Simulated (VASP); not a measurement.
Input of a VASP 6.6.1 run:

INCAR

```
SYSTEM = MgAl7N8
PREC = Accurate
ENCUT = 520
EDIFF = 1E-6
ISMEAR = 0
SIGMA = 0.01
LREAL = Auto
LASPH = .TRUE.
NELM = 150
ALGO = Normal
ISIF = 2
LWAVE = .FALSE.
LCHARG = .FALSE.
ISPIN = 2
MAGMOM = 0.2 0 0 0 0 0 0 0 0.2 0 0 0 0.2 0.2 0 0.2
LORBIT = 11
GGA = PE
IBRION = 2
NSW = 65
EDIFFG = -0.025
KPAR = 2
NCORE = 2
```

The input KPOINTS:

```
Automatic mesh
0
G
  2 2 2
  0 0 0
```

Contents of POSCAR:

```
MgAl7N8
1.0
    0.0000000000      0.0000000000      5.0179604231
   -3.1302455677     -5.4217443634      0.0000000000
    6.2604911353      0.0000000000      0.0000000000
Mg Al N
1 7 8
Direct
    0.9842507955      0.1588891893      0.8298831471
    0.9992286462      0.1666666667      0.3333333333
    0.9992286462      0.6666666667      0.8333333333
    0.9992286462      0.6666666667      0.3333333333
    0.4992286462      0.3333333333      0.1666666667
    0.4992286462      0.3333333333      0.6666666667
    0.4992286462      0.8333333333      0.1666666667
    0.4992286462      0.8333333333      0.6666666667
    0.3750562245      0.1639152746      0.8346706178
    0.3807713538      0.1666666667      0.3333333333
    0.3807713538      0.6666666667      0.8333333333
    0.3807713538      0.6666666667      0.3333333333
    0.8925078740      0.3379575940      0.1759452301
    0.8772407879      0.3279116193      0.6714609340
    0.8807713538      0.8333333333      0.1666666667
    0.8834094330      0.8296320317      0.6663705740
```

Potentials or basis: VASP PAW PBE potentials, release 64 (Mg, Al, N).

Run with:

```console
$ cat potpaw_PBE.64/Mg/POTCAR potpaw_PBE.64/Al/POTCAR potpaw_PBE.64/N/POTCAR > POTCAR
$ mpirun -np 4 vasp_std > vasp.out
```

Q: Estimate the net moment.

A: 1.00 μB per cell.

Q: Estimate the energy gained by relaxing.

A: 51.2 meV/atom.

The path:
```tsv
step	energy change (eV)	largest force (eV/Å)	pressure (GPa)
1	0.0000	3.6373	5.25
2	-0.7359	0.6966	5.44
3	-0.7427	0.6481	5.30
4	-0.8062	0.2588	5.26
5	-0.8066	0.2423	5.27
6	-0.8161	0.0935	5.33
7	-0.8163	0.0910	5.34
8	-0.8183	0.0697	5.35
9	-0.8184	0.0676	5.35
10	-0.8193	0.0336	5.34
11	-0.8194	0.0299	5.34
12	-0.8196	0.0148	5.35
```

Caveat: the k points lie up to 0.63 Å⁻¹ apart.

Timing: the PBE relaxation behind this (16 atoms in its input) took 8 min of wall time on 4 MPI ranks of Intel Xeon Platinum 8259CL (Skylake/Cascade Lake). The host was shared, so the time is rough.
